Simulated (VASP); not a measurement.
# Ta (R-3m) in VASP: single point with r2SCAN

Aim: the single point of Ta with r2SCAN.

Everything below comes from runs of VASP 6.6.1. Logs are shortened: lines on timing, memory, paths and dates and some standing lists are left out, and cuts for length are marked.

### 1 The cell of the first run

Symmetry: R-3m, No. 166, trigonal system. Conventional cell: a = 4.614 Å, b = 4.614 Å, c = 2.931 Å, α = 90.00°, β = 90.00°, γ = 120.00°. Within 3.7 Å of Ta (site symmetry -3m) lie 14 Ta at 2.84 to 3.30 Å.

### 2 Single point, r2SCAN

The input, POSCAR:

```
Ta
1.0
    4.6143031254      0.0000000000      0.0000000000
   -2.3071515628      3.9961037274      0.0000000000
    0.0000000000      0.0000000000      2.9314536347
Ta
3
Direct
    0.3333317673      0.0000000000      0.3333333333
    0.0000000000      0.3333317673      0.6666666667
    0.6666682327      0.6666682327      0.0000000000
```

The input, INCAR.step1:

```
ALGO = Normal
EDIFF = 1E-4
ENCUT = 520
GGA = PE
ISMEAR = 0
LASPH = True
LCHARG = False
LREAL = False
LWAVE = True
NBANDS = 24
NELM = 80
PREC = Accurate
SIGMA = 0.1
```

The input, INCAR.step2:

```
ALGO = Normal
EDIFF = 1E-7
ENCUT = 520
ISIF = 2
ISMEAR = 0
ISTART = 1
LASPH = True
LCHARG = False
LMIXTAU = True
LREAL = False
LWAVE = False
METAGGA = R2SCAN
NBANDS = 24
NELM = 80
PREC = Accurate
SIGMA = 0.1
```

The input, KPOINTS:

```
k-points
0
Gamma
  6 6 4
```

Potentials or basis: VASP PAW PBE potentials, release 64 (Ta_pv).

Command:

```sh
$ cat potpaw_PBE.64/Ta_pv/POTCAR > POTCAR
$ cp INCAR.step1 INCAR
$ mpirun -np 1 vasp_std > vasp.out
$ cp INCAR.step2 INCAR
$ mpirun -np 1 vasp_std > vasp.out
```

OUTCAR:

```text
EDIFF = 1E-7
   ENCUT = 520
   ISIF = 2
   ISMEAR = 0
   ISTART = 1
   LASPH = True
   LREAL = False
   METAGGA = R2SCAN
   NELM = 80
   PREC = Accurate

 ion  position               nearest neighbor table
   1  0.333  0.000  0.333-   3 2.84   2 2.84   3 2.84   3 2.84   2 2.84   2 2.84   2 3.30   3 3.30
                             2 3.30   2 3.30   3 3.30   3 3.30
   2  0.000  0.333  0.667-   3 2.84   1 2.84   3 2.84   3 2.84   1 2.84   1 2.84   1 3.30   3 3.30
                             1 3.30   1 3.30   3 3.30   3 3.30
   3  0.667  0.667  0.000-   1 2.84   2 2.84   2 2.84   1 2.84   1 2.84   2 2.84   1 3.30   2 3.30
                             2 3.30   1 3.30   1 3.30   2 3.30

  LATTYP: Found a hexagonal cell.
 ALAT       =     4.6143031254
 C/A-ratio  =     0.6352971521

  Lattice vectors:

 A1 = (   4.6143031254,   0.0000000000,   0.0000000000)
 A2 = (  -2.3071515628,   3.9961037274,   0.0000000000)
 A3 = (   0.0000000000,   0.0000000000,   2.9314536347)

Analysis of symmetry for initial positions (statically):
=====================================================================
 Subroutine PRICEL returns following result:

  LATTYP: Found a base centered monoclinic cell.
 ALAT       =     3.3040272017
 B/A-ratio  =     1.3965595094
 C/A-ratio  =     0.8588386222
 COS(beta)  =    -0.5533141451

  Lattice vectors:

 A1 = (  -2.3071515627,  -1.3320095437,  -0.9771512118)
 A2 = (  -0.0000000001,   2.6640566355,  -0.9771512115)
 A3 = (   2.3071515627,  -1.3320470919,  -0.9771512115)

   3 primitive cells build up your supercell.

 Routine SETGRP: Setting up the symmetry group for a
 hexagonal supercell.

 Subroutine GETGRP returns: Found 12 space group operations
 (whereof  2 operations were pure point group operations)
 out of a pool of 24 trial point group operations.

The static configuration has the point symmetry C_2 .
 The point group associated with its full space group is D_3d.

Analysis of symmetry for dynamics (positions and initial velocities):
=====================================================================
 Subroutine PRICEL returns following result:

  LATTYP: Found a base centered monoclinic cell.
 ALAT       =     3.3040272017
 B/A-ratio  =     1.3965595094
 C/A-ratio  =     0.8588386222
 COS(beta)  =    -0.5533141451

  Lattice vectors:

 A1 = (  -2.3071515627,  -1.3320095437,  -0.9771512118)
 A2 = (  -0.0000000001,   2.6640566355,  -0.9771512115)
 A3 = (   2.3071515627,  -1.3320470919,  -0.9771512115)

   3 primitive cells build up your supercell.

 Routine SETGRP: Setting up the symmetry group for a
 hexagonal supercell.

 Subroutine GETGRP returns: Found 12 space group operations
 (whereof  2 operations were pure point group operations)
 out of a pool of 24 trial point group operations.

The dynamic configuration has the point symmetry C_2 .
 The point group associated with its full space group is D_3d.

 Subroutine INISYM returns: Found 12 space group operations
 (whereof  2 operations are pure point group operations),
 and found     3 'primitive' translations

----------------------------------------------------------------------------------------

                                     Primitive cell

  volume of cell :      18.0178

  direct lattice vectors                    reciprocal lattice vectors
    -2.307151563 -1.332009544 -0.977151212    -0.216718467 -0.125122465 -0.341127688
    -0.000000000  2.664056636 -0.977151211     0.000002036  0.250244930 -0.341127688
     2.307151563 -1.332047092 -0.977151211     0.216716430 -0.125122465 -0.341127688

  length of vectors
     2.837608544  2.837608544  2.837626170     0.423072836  0.423072836  0.423071793

  position of ions in fractional coordinates (direct lattice)
     0.333333333  0.666669799  0.999996868

  ion indices of the primitive-cell ions
   primitive index   ion index
                 1           1

----------------------------------------------------------------------------------------

 KPOINTS: k-points

Automatic generation of k-mesh.
 Grid dimensions read from file:
 generate k-points for:    6    6    4

 Generating k-lattice:

  Cartesian coordinates                     Fractional coordinates (reciprocal lattice)
     0.036119575  0.020853646  0.000000000     0.166666667  0.000000000  0.000000000
     0.000000000  0.041707292  0.000000000     0.000000000  0.166666667  0.000000000
     0.000000000  0.000000000  0.085281922     0.000000000  0.000000000  0.250000000

  Length of vectors
     0.041707292  0.041707292  0.085281922

  Shift w.r.t. Gamma in fractional coordinates (k-lattice)
     0.000000000  0.000000000  0.000000000

 Subroutine IBZKPT returns following result:
 ===========================================

 Found     24 irreducible k-points:

 Following reciprocal coordinates:
            Coordinates               Weight
  0.000000  0.000000  0.000000      1.000000
  0.166667 -0.000000  0.000000      6.000000
  0.333333  0.000000  0.000000      6.000000
  0.500000  0.000000  0.000000      3.000000
  0.166667  0.166667  0.000000      6.000000
  0.333333  0.166667  0.000000     12.000000
[... 16 lines left out ...]
  0.333333  0.166667  0.500000     12.000000
  0.333333  0.333333  0.500000      2.000000
   k-points           NKPTS =     24   k-points in BZ     NKDIM =     24   number of bands    NBANDS=     24
   number of dos      NEDOS =    301   number of ions     NIONS =      3
   total plane-waves  NPLWV =  31104
   dimension x,y,z NGX =    36 NGY =   36 NGZ =   24
   dimension x,y,z NGXF=    72 NGYF=   72 NGZF=   48
   ions per type =               3
   NGX,Y,Z   is equivalent  to a cutoff of  12.97, 12.97, 13.61 a.u.
   NGXF,Y,Z  is equivalent  to a cutoff of  25.94, 25.94, 27.22 a.u.
 SYSTEM =  unknown system
   PREC   = accura    normal or accurate (medium, high low for compatibility)
   ISTART =      1    job   : 0-new  1-cont  2-samecut
   ICHARG =      0    charge: 1-file 2-atom 10-const
   ISPIN  =      1    spin polarized calculation?
   LNONCOLLINEAR =      F non collinear calculations
   LSORBIT =      F    spin-orbit coupling
   LASPH  =      T    aspherical Exc in radial PAW
   ENCUT  =  520.0 eV  38.22 Ry    6.18 a.u.   8.58  8.58  5.45*2*pi/ulx,y,z
   NELM   =     80;   NELMIN=  2; NELMDL=  0     # of ELM steps
   EDIFF  = 0.1E-06   stopping-criterion for ELM
   LREAL  =      F    real-space projection
   EDIFFG = 0.1E-05   stopping-criterion for IOM
   NSW    =      0    number of steps for IOM
   IBRION =     -1    ionic relax: 0-MD 1-quasi-New 2-CG
   NFREE  =      0    steps in history (QN), initial steepest desc. (CG)
   ISIF   =      2    stress and relaxation
   ISYM   =      2    0-nonsym 1-usesym 2-fastsym
   POTIM  = 0.5000    time-step for ionic-motion
   TEBEG  =    0.0;   TEEND  =   0.0 temperature during run
   PSTRESS=    0.0 pullay stress
   NELECT =      33.0000    total number of electrons
   NUPDOWN=      -1.0000    fix difference up-down
   EMIN   =  10.00;   EMAX   =-10.00  energy-range for DOS
   EFERMI =   0.00;   METHOD = LEGACY
   ISMEAR =     0;   SIGMA  =   0.10  broadening in eV -4-tet -1-fermi 0-gaus
   EFERMI_NEDOS =   21; number of points for ismear=-14 and -15
   IALGO  =     38    algorithm
   IMIX   =      4    mixing-type and parameters
     AMIX     =   0.40;   BMIX     =  1.00
     AMIX_MAG =   1.60;   BMIX_MAG =  1.00
  volume/ion in A,a.u.               =      18.02       121.59
  Fermi-wavevector in a.u.,A,eV,Ry     =   1.388793  2.624438 26.242181  1.928746
  Thomas-Fermi vector in A             =   2.512885
   LORBIT       =      0    0 simple, 1 ext, 2 COOP (PROOUT), +10 PAW based schemes
   METAGGA = R2SCAN    functional components
   LHFCALC =     F    Hartree Fock is set to
   AEXX    =    0.0000 exact exchange contribution
   IVDW    =     0    specifies the selected vdW correction
   LEPSILON=     F    determine dielectric tensor
   LRPA    =     F    only Hartree local field effects (RPA)
 non-spin polarized calculation
 Gauss-broadening in eV      SIGMA  =   0.10
  energy-cutoff  :      520.00
  volume of cell :       54.05
 maximum number of plane-waves:      1481
 NGX is ok and might be reduce to    36

 number of electron      33.0000007 magnetization

 Free energy of the ion-electron system (eV)
  ---------------------------------------------------
  ext. energy  EPLUGINS =         0.00000000
  ---------------------------------------------------
  free energy    TOTEN  =      -145.78584900 eV

  energy without entropy =     -145.76597485  energy(sigma->0) =     -145.77591192

 E-fermi :   5.2423     XC(G=0): -13.7652

 val. band max:        5.2072996802   @ k =   0.0000   0.3333   0.2500
 cond. band min:       5.2835412229   @ k =   0.1667   0.1667   0.0000
 fundamental gap:      0.0762415428
 Fermi energy:         5.2423085611

 k-point     1 :       0.0000    0.0000    0.0000
  band No.  band energies     occupation
      1     -29.7562      2.00000
      2     -29.7562      2.00000
      3     -29.7562      2.00000
      4     -29.7561      2.00000
      5     -29.1325      2.00000
      6     -29.1325      2.00000
[... 16 lines left out ...]
     23       9.9220      0.00000
     24       9.9220      0.00000

 k-point     2 :       0.1667   -0.0000    0.0000
  band No.  band energies     occupation
      1     -29.9619      2.00000
      2     -29.9138      2.00000
      3     -29.5210      2.00000
      4     -29.5140      2.00000
      5     -29.1160      2.00000
      6     -29.1017      2.00000
[... 16 lines left out ...]
     23       9.7024      0.00000
     24      10.2274      0.00000

 k-point     3 :       0.3333    0.0000    0.0000
  band No.  band energies     occupation
      1     -30.1024      2.00000
      2     -29.8800      2.00000
      3     -29.3663      2.00000
      4     -29.3021      2.00000
      5     -29.2936      2.00000
      6     -29.0791      2.00000
[... 16 lines left out ...]
     23       9.9276      0.00000
     24      10.3663      0.00000
[... 514 lines left out ...]
 k-point    23 :       0.3333    0.1667    0.5000
  band No.  band energies     occupation
      1     -30.0648      2.00000
      2     -29.9398      2.00000
      3     -29.8993      2.00000
      4     -29.5354      2.00000
      5     -29.4508      2.00000
      6     -29.3118      2.00000
[... 16 lines left out ...]
     23      11.3206      0.00000
     24      12.1193      0.00000

 k-point    24 :       0.3333    0.3333    0.5000
  band No.  band energies     occupation
      1     -30.0153      2.00000
      2     -30.0153      2.00000
      3     -30.0153      2.00000
      4     -29.3695      2.00000
      5     -29.3695      2.00000
      6     -29.3695      2.00000
[... 16 lines left out ...]
     23      12.6721      0.00000
     24      12.6721      0.00000

------------------------ aborting loop because EDIFF is reached ----------------------------------------

  FORCE on cell =-STRESS in cart. coord.  units (eV):
  Direction    XX          YY          ZZ          XY          YZ          ZX
  --------------------------------------------------------------------------------------
  -------------------------------------------------------------------------------------
  Total        0.2713886      0.2713886      0.2495674     -0.0000000      0.0000000      0.0000000
  in kB        8.0440771      8.0440771      7.3972867     -0.0000000      0.0000000      0.0000000
  external PRESSURE =       7.8284803 kB  Pullay stress =       0.0000000 kB

 VOLUME and BASIS-vectors are now :
 -----------------------------------------------------------------------------
  energy-cutoff  :      520.00
  volume of cell :       54.05
      direct lattice vectors                 reciprocal lattice vectors
     4.614303125  0.000000000  0.000000000     0.216717449  0.125121877  0.000000000
    -2.307151563  3.996103727  0.000000000     0.000000000  0.250243754  0.000000000
     0.000000000  0.000000000  2.931453635     0.000000000  0.000000000  0.341127688

 POSITION                                       TOTAL-FORCE (eV/Angst)
 -----------------------------------------------------------------------------------
      1.53809      0.00000      0.97715         0.000000     -0.000000      0.000000
     -0.76905      1.33203      1.95430        -0.000000      0.000000     -0.000000
      1.53810      2.66408      0.00000        -0.000000      0.000000      0.000000
 -----------------------------------------------------------------------------------
    total drift:                                0.004699      0.003964     -0.000038

  FREE ENERGIE OF THE ION-ELECTRON SYSTEM (eV)
  ---------------------------------------------------
  free  energy   TOTEN  =      -145.7858489973 eV

  energy  without entropy=     -145.7659748519  energy(sigma->0) =     -145.77591192
```

Wall time 51 s (1 thread of Intel Xeon 6975P-C (Granite Rapids), shared host); peak memory 0.18 GiB.

Results:

- Free energy: -145.7858 eV
- Pressure: 0.8 GPa
- Band gap on the k mesh: zero (an odd number of electrons rules out a gap without spin polarisation)

Levels at points of the mesh, in eV from the Fermi level:
```csv
k point,band 13,band 14,band 15,band 16,band 17,band 18,band 19,band 20,band 21,band 22
"(0.00, 0.00, 0.00)",-0.98,-0.98,-0.98,-0.98,0.66,0.66,1.39,4.46,4.46,4.68
"(0.50, 0.00, 0.00)",-1.43,-0.56,-0.56,-0.28,-0.28,1.75,2.95,2.95,4.15,4.59
"(0.00, 0.00, 0.50)",-3.02,-1.43,-1.43,-1.43,-1.43,5.18,5.18,5.18,5.18,6.67
"(0.50, 0.00, 0.50)",-1.95,-1.95,-1.56,-0.21,-0.21,1.36,3.53,3.53,4.46,5.39
```

Caveat: the k points lie up to 0.54 Å⁻¹ apart, too coarse for converged energies and pressures of a metal; the PAW data sets were made with another functional, which shifts forces and pressure a little; spin-orbit coupling is left out, which moves the levels of the heavy elements.

The gap in the log of VASP goes by the Fermi energy; the results here count the filled bands.